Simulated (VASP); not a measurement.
**InP: single point with r2SCAN**

InP:

```
In P
1.0
     0.00000    2.92373    2.92373
     2.92373    0.00000    2.92373
     2.92373    2.92373    0.00000
In P
1 1
Direct
  0.00000 0.00000 0.00000
  0.25000 0.25000 0.25000
```

- Program: VASP 6.6.1
- Task: single point
- Functional: r2SCAN
- Potentials or basis: VASP PAW PBE potentials, release 64 (In_d, P)
- Cutoff: 550 eV
- k mesh: 8 × 8 × 8
- Occupations: methfessel-paxton, width 0.02 eV
- Spin: no spin polarisation
- Dipole correction: no
- Further INCAR settings: ALGO = Normal; EDIFF = 1e-06; NBANDS = 16

The pressure is 2.1 GPa and the band gap on the k mesh is 1.21 eV.

Levels at points of the mesh, in eV from the valence-band top:
```csv
k point,band 5,band 6,band 7,band 8,band 9,band 10,band 11,band 12,band 13,band 14
"(0.00, 0.00, 0.00)",-14.49,-12.05,0.00,0.00,0.00,1.21,4.44,4.44,4.44,9.16
"(0.50, 0.00, 0.00)",-14.47,-10.22,-5.92,-1.02,-1.02,1.88,5.16,5.16,7.57,10.13
"(0.50, 0.50, 0.00)",-14.45,-9.53,-5.91,-2.44,-2.44,2.00,2.55,9.94,10.36,10.36
```

Wall time 100 s on 1 thread of Intel Xeon 8259CL (shared host), peak memory 0.19 GiB.

Caveat: the PAW data sets were made with another functional, which shifts forces and pressure a little; spin-orbit coupling is left out, which moves the levels of the heavy elements. r2SCAN opens gaps a little over a GGA but as a rule still falls short of measured ones.
